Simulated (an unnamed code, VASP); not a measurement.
## In2BiP: VASP beside the unnamed code

Contents of INCAR:

```
SYSTEM = In2BiP
PREC = Accurate ; ENCUT = 520
EDIFF = 1E-6 ; ISMEAR = -1
SIGMA = 0.02 ; LREAL = .False.
LASPH = .True. ; NELM = 150
ALGO = Normal ; ISIF = 2
LWAVE = .False. ; LCHARG = .True.
MAGMOM = 0 0 0 0 0 0 0 0 0 0 0 0 ; LORBIT = 11
LSORBIT = .True. ; GGA_COMPAT = .False.
LORBMOM = .True. ; GGA = PE
LVHAR = .True. ; NBANDS = 60
```

File KPOINTS:

```
Automatic mesh
0
Gamma
  6 6 4
  0 0 0
```

POSCAR

```
In2BiP
1.0
    4.4589491132      0.0000000000      0.0000000000
    0.0000000000      4.4589491132      0.0000000000
    0.0000000000      0.0000000000      6.3674688580
P In Bi
1 2 1
Direct
    0.0000000000      0.0000000000      0.0000000000
    0.0000000000      0.5000000000      0.7814219079
    0.5000000000      0.0000000000      0.2185780921
    0.5000000000      0.5000000000      0.5000000000
```

Input for the unnamed code:

```yaml
crystal:
  lattice:
    - [4.4589491132, 0.0, 0.0]
    - [0.0, 4.4589491132, 0.0]
    - [0.0, 0.0, 6.367468858]
  atoms:
    - { symbol: P, position: [0.0, 0.0, 0.0] }
    - { symbol: In, position: [0.0, 0.5, 0.7814219079] }
    - { symbol: Bi, position: [0.5, 0.5, 0.5] }
    - { symbol: In, position: [0.5, 0.0, 0.2185780921] }
kpoints:
  mp_grid: { grid: [6, 6, 4] }
  band_path:
    path:
      - [0.0, 0.0, 0.0]
      - [0.0, 0.5, 0.0]
      - [0.5, 0.5, 0.0]
      - [0.0, 0.0, 0.5]
      - [0.0, 0.5, 0.5]
      - [0.5, 0.5, 0.5]
      - [0.0, 0.0, 0.05]
    npoints: 1
hamiltonian:
  xc: pbe
scf:
  occupations: { method: fermi_dirac, width: 0.02 }
  n_extra_bands: 10
magnetization:
  noncollinear: true
  spin_orbit: true
output:
  forces: true
  stress: true
  eigenvalues: true
```

Alike in both runs: task single point; functional PBE; k mesh 6 × 6 × 4; occupations fermi-dirac, width 0.02 eV; non-collinear spin, spin-orbit coupling.

```csv
,VASP,unnamed code
version,VASP 6.6.1,unnamed code
potentials or method,"VASP PAW PBE potentials, release 64 (P, In_d, Bi_d)","plane waves, PAW"
plane-wave cutoff (eV),520,420
valence electrons in the cell,46,46
```

VASP gave:

| Item | Value |
| --- | --- |
| pressure (GPa) | 1.8 |
| rms of the force components (eV/Å) | 0.059 |

What did the unnamed code give for the same quantities?

Pressure (GPa): 1.8; rms of the force components (eV/Å): 0.058.

Run times:

- unnamed code: 16 s of wall time on 2 threads of an Intel Xeon 6975P-C (Granite Rapids), started by `dft run input.yaml --threads 2 --pin off --max-ram 2211MiB --backend cpu --events-out ev --progress --plain --runs-dir out`.

Each run was timed once on a shared host, so it is rough. A time includes anything else that the run computed. The unnamed code was a development build.
